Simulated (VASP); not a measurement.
The system is BeH2.

```
Be H
1.0
     3.85694    0.00000    0.00000
    -1.92847    3.34021    0.00000
     0.00000    0.00000    4.22341
Be H
3 6
Cartesian
  -0.9642 1.6701 1.4078
  0.9642 1.6701 2.8156
  1.9285 0.0000 0.0000
  1.9285 2.0201 2.1117
  0.0000 1.3201 2.1117
  2.7137 0.6601 0.7039
  -0.7852 2.6802 0.7039
  1.1432 0.6601 3.5195
  0.7852 2.6802 3.5195
```

The cell was generated, and may not be a known phase.

```yaml
Program: VASP 6.6.1
Task: relaxation of cell and atoms
Functional: PBE
Potentials_or_basis: VASP PAW PBE potentials, release 64 (Be, H)
Cutoff: 600 eV
k_mesh: 6 × 6 × 4
Occupations: gaussian, width 0.1 eV
Spin: no spin polarisation
```

At the start: pressure 33.6 GPa; volume 6.05 Å³/atom.

**Question.** How do energy, volume and symmetry change on relaxing?

**Answer.** Over 8 steps the energy falls by 229.8 meV/atom and the volume is 8.70 Å³/atom (+43.9 %); space group P6_422 (No. 181, to 0.1 Å) before and after.

Step by step:
| step | energy change (eV) | largest force (eV/Å) | pressure (GPa) | volume (Å³) |
| --- | --- | --- | --- | --- |
| 1 | 0.0000 | 1.1905 | 33.56 | 54.41 |
| 2 | -1.6877 | 0.4001 | 11.30 | 65.00 |
| 3 | -1.9107 | 0.4385 | -4.12 | 80.30 |
| 4 | -2.0330 | 0.1716 | 0.07 | 74.67 |
| 5 | -2.0345 | 0.1414 | 0.58 | 74.09 |
| 6 | -2.0420 | 0.1236 | 0.53 | 74.50 |
| 7 | -2.0590 | 0.0720 | 0.35 | 75.75 |
| 8 | -2.0681 | 0.0226 | -0.01 | 78.29 |

Final structure:
```
Be H
1.0
     4.36357    0.00000    0.00000
    -2.18178    3.77896    0.00000
     0.00000    0.00000    4.74770
Be H
3 6
Direct
  0.00000 0.50000 0.33333
  0.50000 0.50000 0.66667
  0.50000 0.00000 0.00000
  0.80720 0.61441 0.50000
  0.19280 0.38559 0.50000
  0.80720 0.19280 0.16667
  0.19280 0.80720 0.16667
  0.38559 0.19280 0.83333
  0.61441 0.80720 0.83333
```

Caveat: the volume moved by over 15 % at a fixed basis, so the end points are rough.

The PBE cell relaxation behind this (9 atoms in its input) needed 81 s of wall time on one MPI rank of Intel Xeon (Emerald Rapids). Command: `mpirun -np 1 vasp_std > vasp.out`. The host was shared, so the time is rough.
